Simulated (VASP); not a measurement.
# HfCrSe4 (P2/m) in VASP: settings compared

Aim: see how the results for HfCrSe4 move with the level of theory and the settings. Levels: PBEsol, LDA. Tasks: single point.

Everything below comes from runs of VASP 6.6.1. Logs are shortened: lines on timing, memory, paths and dates and some standing lists are left out, and cuts for length are marked.

### Step 1. The cell of the first run

The structure is monoclinic, space group P2/m (No. 10). Conventional cell: a = 6.080 Å, b = 3.657 Å, c = 6.180 Å, α = 90.00°, β = 90.00°, γ = 90.00°. Within 3.4 Å of Se (site symmetry m) lie 1 Cr at 2.54 Å and 2 Hf at 2.60 Å. Se (site symmetry m) has 1 Hf at 2.54 Å and 2 Cr at 2.60 Å within 3.4 Å. Cr (site symmetry 2/m) has 6 Se at 2.54 to 2.60 Å within 3.4 Å. Hf (site symmetry 2/m) has 6 Se at 2.54 to 2.60 Å within 3.4 Å.

### Step 2. Single point, PBEsol

INCAR reads:

```
SYSTEM = HfCrSe4
  ALGO = Normal
  EDIFF = 1E-7
  ENCUT = 520
  GGA = PS
  ISIF = 2
  ISMEAR = -1
  LASPH = .True.
  LCHARG = .False.
  LREAL = .False.
  LWAVE = .False.
  NBANDS = 32
  NELM = 80
  PREC = Accurate
  SIGMA = 0.1
```

KPOINTS reads:

```
k-points
0
Gamma
  3 5 3
  0 0 0
```

POSCAR reads:

```
HfCrSe4
1.0
    6.0801940000      0.0000000000      0.0000000000
    0.0000000000      3.6570870000      0.0000000000
    0.0000000000      0.0000000000      6.1798690000
Se Cr Hf
4 1 1
Direct
    0.2500000000      0.0000000000      0.3300000000
    0.7500000000      0.0000000000      0.6700000000
    0.2500000000      0.5000000000      0.8300000000
    0.7500000000      0.5000000000      0.1700000000
    0.0000000000      0.0000000000      0.0000000000
    0.0000000000      0.5000000000      0.5000000000
```

Potentials or basis: VASP PAW PBE potentials, release 64 (Se, Cr_pv, Hf_pv).

Command:

```
> cat potpaw_PBE.64/Se/POTCAR potpaw_PBE.64/Cr_pv/POTCAR potpaw_PBE.64/Hf_pv/POTCAR > POTCAR
> mpirun -np 1 vasp_std > vasp.out
```

OUTCAR:

```text
SYSTEM = HfCrSe4
   EDIFF = 1E-7
   ENCUT = 520
   GGA = PS
   ISIF = 2
   ISMEAR = -1
   LASPH = .True.
   LREAL = .False.
   NELM = 80
   PREC = Accurate

 ion  position               nearest neighbor table
   1  0.250  0.000  0.330-   5 2.54   6 2.60   6 2.60
   2  0.750  0.000  0.670-   5 2.54   6 2.60   6 2.60
   3  0.250  0.500  0.830-   6 2.54   5 2.60   5 2.60
   4  0.750  0.500  0.170-   6 2.54   5 2.60   5 2.60
   5  0.000  0.000  0.000-   1 2.54   2 2.54   3 2.60   4 2.60   3 2.60   4 2.60
   6  0.000  0.500  0.500-   3 2.54   4 2.54   1 2.60   2 2.60   1 2.60   2 2.60

  LATTYP: Found a simple orthorhombic cell.
 ALAT       =     3.6570870000
 B/A-ratio  =     1.6625784402
 C/A-ratio  =     1.6898337393

  Lattice vectors:

 A1 = (   0.0000000000,  -3.6570870000,   0.0000000000)
 A2 = (   6.0801940000,   0.0000000000,   0.0000000000)
 A3 = (   0.0000000000,   0.0000000000,   6.1798690000)

Analysis of symmetry for initial positions (statically):
=====================================================================
 Subroutine PRICEL returns:
 Original cell was already a primitive cell.

 Routine SETGRP: Setting up the symmetry group for a
 simple orthorhombic supercell.

 Subroutine GETGRP returns: Found  4 space group operations
 (whereof  4 operations were pure point group operations)
 out of a pool of  8 trial point group operations.

The static configuration has the point symmetry C_2h.

Analysis of symmetry for dynamics (positions and initial velocities):
=====================================================================
 Subroutine PRICEL returns:
 Original cell was already a primitive cell.

 Routine SETGRP: Setting up the symmetry group for a
 simple orthorhombic supercell.

 Subroutine GETGRP returns: Found  4 space group operations
 (whereof  4 operations were pure point group operations)
 out of a pool of  8 trial point group operations.

The dynamic configuration has the point symmetry C_2h.

 Subroutine INISYM returns: Found  4 space group operations
 (whereof  4 operations are pure point group operations),
 and found     1 'primitive' translations

----------------------------------------------------------------------------------------

                                     Primitive cell

  volume of cell :     137.4143

  direct lattice vectors                    reciprocal lattice vectors
[... 86 lines left out ...]
   LREAL  =      F    real-space projection
   EDIFFG = 0.1E-05   stopping-criterion for IOM
   NSW    =      0    number of steps for IOM
   IBRION =     -1    ionic relax: 0-MD 1-quasi-New 2-CG
   NFREE  =      0    steps in history (QN), initial steepest desc. (CG)
   ISIF   =      2    stress and relaxation
   ISYM   =      2    0-nonsym 1-usesym 2-fastsym
   POTIM  = 0.5000    time-step for ionic-motion
   TEBEG  =    0.0;   TEEND  =   0.0 temperature during run
   PSTRESS=    0.0 pullay stress
   NELECT =      46.0000    total number of electrons
   NUPDOWN=      -1.0000    fix difference up-down
   EMIN   =  10.00;   EMAX   =-10.00  energy-range for DOS
   EFERMI =   0.00;   METHOD = LEGACY
   ISMEAR =    -1;   SIGMA  =   0.10  broadening in eV -4-tet -1-fermi 0-gaus
   EFERMI_NEDOS =   21; number of points for ismear=-14 and -15
   IALGO  =     38    algorithm
   IMIX   =      4    mixing-type and parameters
     AMIX     =   0.40;   BMIX     =  1.00
     AMIX_MAG =   1.60;   BMIX_MAG =  1.00
  volume/ion in A,a.u.               =      22.90       154.55
  Fermi-wavevector in a.u.,A,eV,Ry     =   1.136711  2.148073 17.580253  1.292112
  Thomas-Fermi vector in A             =   2.273416
   LORBIT       =      0    0 simple, 1 ext, 2 COOP (PROOUT), +10 PAW based schemes
   GGA     = PS    functional components
   LHFCALC =     F    Hartree Fock is set to
   AEXX    =    0.0000 exact exchange contribution
   IVDW    =     0    specifies the selected vdW correction
   LEPSILON=     F    determine dielectric tensor
   LRPA    =     F    only Hartree local field effects (RPA)
 non-spin polarized calculation
  energy-cutoff  :      520.00
  volume of cell :      137.41
 maximum number of plane-waves:      3713
 NGX is ok and might be reduce to    48
   NGX = 23   NGY = 13   NGZ = 23

 number of electron      45.9999998 magnetization

 Free energy of the ion-electron system (eV)
  ---------------------------------------------------
  ext. energy  EPLUGINS =         0.00000000
  ---------------------------------------------------
  free energy    TOTEN  =       -40.17620273 eV

  energy without entropy =      -39.93702410  energy(sigma->0) =      -40.05661341

 E-fermi :   3.6798     XC(G=0): -10.0156

 val. band max:        3.6728118434   @ k =   0.3333   0.4000   0.0000
 cond. band min:       3.7092341046   @ k =   0.3333   0.0000   0.0000
 fundamental gap:      0.0364222611
 Fermi energy:         3.6798364670

 k-point     1 :       0.0000    0.0000    0.0000
  band No.  band energies     occupation
      1     -39.5766      2.00000
      2     -39.5232      2.00000
      3     -39.4208      2.00000
      4     -27.1957      2.00000
      5     -27.1092      2.00000
      6     -27.0720      2.00000
[... 514 lines left out ...]
     31       8.6652      0.00000
     32       9.1064      0.00000

------------------------ aborting loop because EDIFF is reached ----------------------------------------

  FORCE on cell =-STRESS in cart. coord.  units (eV):
  Direction    XX          YY          ZZ          XY          YZ          ZX
  --------------------------------------------------------------------------------------
  -------------------------------------------------------------------------------------
  Total        0.1727635     -4.5654565     -3.2646370      0.0000000      0.0000000      1.7952314
  in kB        2.0143298    -53.2307752    -38.0639179      0.0000000      0.0000000     20.9314352
  external PRESSURE =     -29.7601211 kB  Pullay stress =       0.0000000 kB

 VOLUME and BASIS-vectors are now :
 -----------------------------------------------------------------------------
  energy-cutoff  :      520.00
  volume of cell :      137.41
      direct lattice vectors                 reciprocal lattice vectors
     6.080194000  0.000000000  0.000000000     0.164468436  0.000000000  0.000000000
     0.000000000  3.657087000  0.000000000     0.000000000  0.273441676  0.000000000
     0.000000000  0.000000000  6.179869000     0.000000000  0.000000000  0.161815728

 POSITION                                       TOTAL-FORCE (eV/Angst)
 -----------------------------------------------------------------------------------
      1.52005      0.00000      2.03936         0.500880     -0.000000     -0.926188
      4.56015      0.00000      4.14051        -0.500880     -0.000000      0.926188
      1.52005      1.82854      5.12929        -0.142080     -0.000000      1.521742
      4.56015      1.82854      1.05058         0.142080      0.000000     -1.521742
      0.00000      0.00000      0.00000         0.000000     -0.000000     -0.000000
      0.00000      1.82854      3.08993         0.000000     -0.000000     -0.000000
 -----------------------------------------------------------------------------------
    total drift:                               -0.000000      0.000000      0.000000

  FREE ENERGIE OF THE ION-ELECTRON SYSTEM (eV)
  ---------------------------------------------------
  free  energy   TOTEN  =       -40.1762027278 eV

  energy  without entropy=      -39.9370240985  energy(sigma->0) =      -40.05661341
```

OSZICAR:

```text
N       E                     dE             d eps       ncg     rms          rms(c)
DAV:   1     0.312974302437E+03    0.31297E+03   -0.22049E+04  1040   0.130E+03
DAV:   2    -0.205363334114E+02   -0.33351E+03   -0.31708E+03  1112   0.316E+02
DAV:   3    -0.453479280039E+02   -0.24812E+02   -0.23996E+02  1208   0.781E+01
DAV:   4    -0.459893632783E+02   -0.64144E+00   -0.63774E+00  1160   0.129E+01
[... 13 lines left out ...]
DAV:  18    -0.401762031038E+02    0.71887E-05   -0.19725E-05  1160   0.191E-02    0.177E-02
DAV:  19    -0.401762038130E+02   -0.70923E-06   -0.26700E-06  1232   0.783E-03    0.161E-02
DAV:  20    -0.401762032911E+02    0.52195E-06   -0.32425E-07  1136   0.280E-03    0.108E-02
DAV:  21    -0.401762027014E+02    0.58969E-06   -0.11614E-06  1112   0.555E-03    0.172E-03
DAV:  22    -0.401762027278E+02   -0.26397E-07   -0.10309E-07   632   0.182E-03
   1 F= -.40176203E+02 E0= -.40056613E+02  d E =-.239179E+00
```

stdout:

```text
POSCAR found type information on POSCAR SeCrHf
 POSCAR found :  3 types and       6 ions
 scaLAPACK will be used
 -----------------------------------------------------------------------------
|                                                                             |
|                                                                             |
|     You enforced a specific xc type in the INCAR file but a different       |
|     I HOPE YOU KNOW WHAT YOU ARE DOING!                                     |
|                                                                             |
 -----------------------------------------------------------------------------

 LDA part: xc-table for (Slater+PW92), standard interpolation
 POSCAR, INCAR and KPOINTS ok, starting setup
 FFT: planning ... GRIDC
 FFT: planning ... GRID_SOFT
 FFT: planning ... GRID
 WAVECAR not read
 entering main loop
```

Run time: 80 s. Hardware: 1 thread of Intel Xeon Platinum 8375C at 2.90GHz (Ice Lake), shared host; peak memory 0.27 GiB.

Results:

- Free energy: -40.1762 eV
- Pressure: -3.0 GPa
- Largest force: 1.528 eV/Å
- Band gap on the k mesh: zero (band 23 reaches 3.74 eV, above the bottom of band 24 at 3.64 eV)

Forces in eV/Å, atoms in the order of the input:
```
Se   0.501  0.000 -0.926
Se  -0.501  0.000  0.926
Se  -0.142  0.000  1.522
Se   0.142  0.000 -1.522
Cr   0.000  0.000  0.000
Hf   0.000  0.000  0.000
```

Caveat: the PAW data sets were made with another functional, which shifts forces and pressure a little; spin-orbit coupling is left out, which moves the levels of the heavy elements; this functional lacks dispersion, which binds the layers, so the pressure and a relaxed spacing across them are unreliable; the run has no spin polarisation. Spin polarisation is off, so any magnetic state and its effect on volume and gap are missing.

### Step 3. Single point, PBEsol

INCAR reads:

```
SYSTEM = HfCrSe4
ALGO     = Normal         ! electronic algorithm
EDIFF    = 1E-6           ! SCF threshold, eV
ENCUT    = 520            ! plane-wave cutoff, eV
GGA      = PS             ! functional
ISIF     = 2              ! what is computed and relaxed
ISMEAR   = 1              ! smearing method
LASPH    = .True.         ! aspherical terms in the spheres
LCHARG   = .False.        ! write CHGCAR
LREAL    = .False.        ! projectors in reciprocal space
LWAVE    = .False.        ! write WAVECAR
NBANDS   = 32             ! bands
NELM     = 100            ! most SCF steps
PREC     = Accurate       ! precision mode
SIGMA    = 0.025          ! smearing width, eV
```

KPOINTS is that of step 2.

POSCAR is that of step 2.

Potentials or basis: VASP PAW PBE potentials, release 64 (Se, Cr_pv, Hf_pv).

Command:

```
> cat potpaw_PBE.64/Se/POTCAR potpaw_PBE.64/Cr_pv/POTCAR potpaw_PBE.64/Hf_pv/POTCAR > POTCAR
> mpirun -np 1 vasp_std > vasp.out
```

Wall time 82 s (1 thread of Intel Xeon Platinum 8375C at 2.90GHz (Ice Lake), shared host); peak memory 0.27 GiB.

It converged, with:

* Free energy: -40.0403 eV
* Pressure: -3.3 GPa
* Largest force: 1.553 eV/Å
* Band gap on the k mesh: zero (band 23 reaches 3.73 eV, above the bottom of band 24 at 3.65 eV)

Forces on the atoms (eV/Å):
```
Se   0.551  0.000 -0.914
Se  -0.551  0.000  0.914
Se  -0.103  0.000  1.549
Se   0.103  0.000 -1.549
Cr   0.000  0.000  0.000
Hf   0.000  0.000  0.000
```

Stress tensor (GPa, compression positive):
```
 0.20  0.00  2.28
 0.00 -5.98  0.00
 2.28  0.00 -4.12
```

Levels at points of the mesh, in eV from the Fermi level:
| k point | band 19 | band 20 | band 21 | band 22 | band 23 | band 24 | band 25 | band 26 | band 27 | band 28 |
| --- | --- | --- | --- | --- | --- | --- | --- | --- | --- | --- |
| (0.00, 0.00, 0.00) | -1.65 | -0.51 | -0.17 | -0.02 | 0.02 | 0.15 | 0.25 | 1.07 | 1.31 | 1.99 |

Caveat: the PAW data sets were made with another functional, which shifts forces and pressure a little; spin-orbit coupling is left out, which moves the levels of the heavy elements; this functional lacks dispersion, which binds the layers, so the pressure and a relaxed spacing across them are unreliable; the run has no spin polarisation.

### Step 4. Single point, LDA

INCAR reads:

```
ALGO = Normal
EDIFF = 1E-6
ENCUT = 520
ISIF = 2
ISMEAR = -1
LASPH = T
LCHARG = T
LELF = T
LREAL = F
LVHAR = T
LWAVE = F
NBANDS = 32
NELM = 100
PREC = Accurate
SIGMA = 0.1
```

KPOINTS reads:

```
k-points
0
Gamma
  3 5 3
```

POSCAR is that of step 3.

Potentials or basis: VASP PAW LDA potentials, release 64 (Se, Cr_pv, Hf_pv).

Command:

```
> cat potpaw_LDA.64/Se/POTCAR potpaw_LDA.64/Cr_pv/POTCAR potpaw_LDA.64/Hf_pv/POTCAR > POTCAR
> mpirun -np 1 vasp_std > vasp.out
```

Run time: 67 s. Hardware: 1 thread of Intel Xeon Platinum 8375C at 2.90GHz (Ice Lake), shared host; peak memory 0.24 GiB.

The run converged. Its results:

```yaml
Free_energy: -41.8860 eV
Pressure: -5.2 GPa
Largest_force: 1.514 eV/Å
Band_gap_on_the_k_mesh: zero (band 23 reaches 3.82 eV, above the bottom of band 24 at 3.71 eV)
```

Forces on the atoms (eV/Å):
```
Se   0.305  0.000 -0.908
Se  -0.305  0.000  0.908
Se  -0.320  0.000  1.480
Se   0.320  0.000 -1.480
Cr   0.000  0.000  0.000
Hf   0.000  0.000  0.000
```

Stress tensor (GPa, compression positive):
```
-2.28  0.00  2.01
 0.00 -7.43  0.00
 2.01  0.00 -6.02
```

Levels at points of the mesh, in eV from the Fermi level:
| k point | band 19 | band 20 | band 21 | band 22 | band 23 | band 24 | band 25 | band 26 | band 27 | band 28 |
| --- | --- | --- | --- | --- | --- | --- | --- | --- | --- | --- |
| (0.00, 0.00, 0.00) | -1.60 | -0.46 | -0.15 | -0.04 | 0.07 | 0.19 | 0.29 | 1.05 | 1.33 | 1.99 |

Caveat: spin-orbit coupling is left out, which moves the levels of the heavy elements; the run has no spin polarisation; forces of over 1 eV/Å act on the atoms, so gaps and moduli don't describe the material at rest. Spin polarisation is off, so any magnetic state and its effect on volume and gap are missing.

### Step 5. Summary

| level | potentials or basis | smearing | gap on the mesh (eV) | pressure (GPa) | largest force (eV/Å) |
| --- | --- | --- | --- | --- | --- |
| PBEsol | VASP PAW PBE potentials, release 64 (Se, Cr_pv, Hf_pv) | fermi-dirac 0.1 eV | none | -3.0 | 1.53 |
| PBEsol | VASP PAW PBE potentials, release 64 (Se, Cr_pv, Hf_pv) | methfessel-paxton 0.025 eV | none | -3.3 | 1.55 |
| LDA | VASP PAW LDA potentials, release 64 (Se, Cr_pv, Hf_pv) | fermi-dirac 0.1 eV | none | -5.2 | 1.51 |

Alike in all rows: task single point; no spin polarisation; cell as given; k mesh 3 × 5 × 3; cutoff (eV) 520.

Caveats: spin-orbit coupling is left out, which moves the levels of the heavy elements; the run has no spin polarisation; the PAW data sets were made with another functional, which shifts forces and pressure a little (some runs); this functional lacks dispersion, which binds the layers, so the pressure and a relaxed spacing across them are unreliable (some runs); forces of over 1 eV/Å act on the atoms, so gaps and moduli don't describe the material at rest (some runs).

Absolute energies hang on the potentials; compare differences alone.
